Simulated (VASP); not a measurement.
Ag: single point with r2SCAN

Crystal: Ag.

```xyz
2
Lattice="2.9855 0.0000 0.0000 -1.4928 2.5855 0.0000 0.0000 0.0000 4.4911" Properties=species:S:1:pos:R:3 pbc="T T T"
Ag    0.0000    1.7237    1.1228
Ag    1.4928    0.8618    3.3683
```

This isn't the form of Ag at room conditions, which is fcc.

This cell differs from its parent crystal: ratio of the length along z to the lengths across it x 0.92, volume and fractional coordinates fixed.

```yaml
Program: VASP 6.6.1
Task: single point
Functional: r2SCAN
Potentials_or_basis: VASP PAW PBE potentials, release 64 (Ag)
Cutoff: 520 eV
k_mesh: 24 × 24 × 14
Occupations: gaussian, width 0.15 eV
Spin: no spin polarisation
Dipole_correction: no
Further_INCAR_settings: ALGO = Normal; EDIFF = 1e-06; NBANDS = 18
```

```json
{
  "Pressure": "1.0 GPa",
  "Band gap on the k mesh": "zero (bands 11 and 12 overlap by 7.52 eV)"
}
```

Stress tensor (GPa, compression positive):
```
-1.44  0.00  0.00
 0.00 -1.44  0.00
 0.00  0.00  5.81
```

Levels at points of the mesh, in eV from the Fermi level:
| k point | band 7 | band 8 | band 9 | band 10 | band 11 | band 12 | band 13 | band 14 | band 15 | band 16 |
| --- | --- | --- | --- | --- | --- | --- | --- | --- | --- | --- |
| (0.00, 0.00, 0.00) | -4.75 | -4.73 | -4.73 | -3.43 | -3.43 | 0.36 | 4.74 | 15.55 | 17.41 | 17.41 |
| (0.50, 0.00, 0.00) | -4.20 | -3.54 | -3.32 | -3.12 | -0.19 | 1.11 | 7.66 | 7.76 | 10.01 | 10.19 |
| (0.00, 0.00, 0.50) | -4.57 | -4.57 | -3.73 | -3.73 | -3.73 | -3.73 | 13.24 | 13.24 | 15.97 | 15.97 |
| (0.50, 0.00, 0.50) | -3.51 | -3.51 | -3.39 | -3.39 | 0.73 | 0.73 | 4.44 | 4.44 | 13.41 | 13.41 |

It took 4.4 min on 1 thread of Intel(R) Xeon(R) 6975P-C (Granite Rapids), with other jobs on the host, peak memory 0.37 GiB.

Caveat: the stress differs along the axes, from -1 to 6 GPa; the PAW data sets were made with another functional, which shifts forces and pressure a little.
